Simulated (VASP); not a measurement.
A run of VASP 6.6.1 is set up as follows.

Contents of INCAR:

```
  PREC = Accurate
  ENCUT = 500
  EDIFF = 1E-6
  ISMEAR = 0
  SIGMA = 0.05
  LREAL = F
  LASPH = T
  NELM = 120
  ALGO = Normal
  ISIF = 2
  LWAVE = F
  LCHARG = T
  GGA = PE
  LELF = T
  LVHAR = T
  NBANDS = 15
  GGA_COMPAT = F
```

The input KPOINTS:

```
Automatic mesh
0
Gamma
  4 4 4
```

File POSCAR:

```
FrCl
1.0
    0.0000000000      4.0332555913      4.0332555913
    4.0332555913      0.0000000000      4.0332555913
    4.0332555913      4.0332555913      0.0000000000
Fr Cl
1 1
Direct
    0.0000000000      0.0000000000      0.0000000000
    0.2500000000      0.2500000000      0.2500000000
```

Potentials or basis: VASP PAW PBE potentials, release 64 (Fr_sv, Cl).

Run with:

```bash
$ cat potpaw_PBE.64/Fr_sv/POTCAR potpaw_PBE.64/Cl/POTCAR > POTCAR
$ mpirun -np 1 vasp_std > vasp.out
```

Question: Estimate the pressure.

Answer: -0.2 GPa.

Question: Estimate the band gap on the k mesh.

Answer: 3.90 eV (least direct gap 4.14 eV).

Caveat: spin-orbit coupling is left out, which moves the levels of the heavy elements. A k mesh can miss the band edges.

The PBE single point behind this (2 atoms in its input) took 64 s of wall time on one MPI rank of Intel Xeon 8259CL. The host was shared with other jobs.
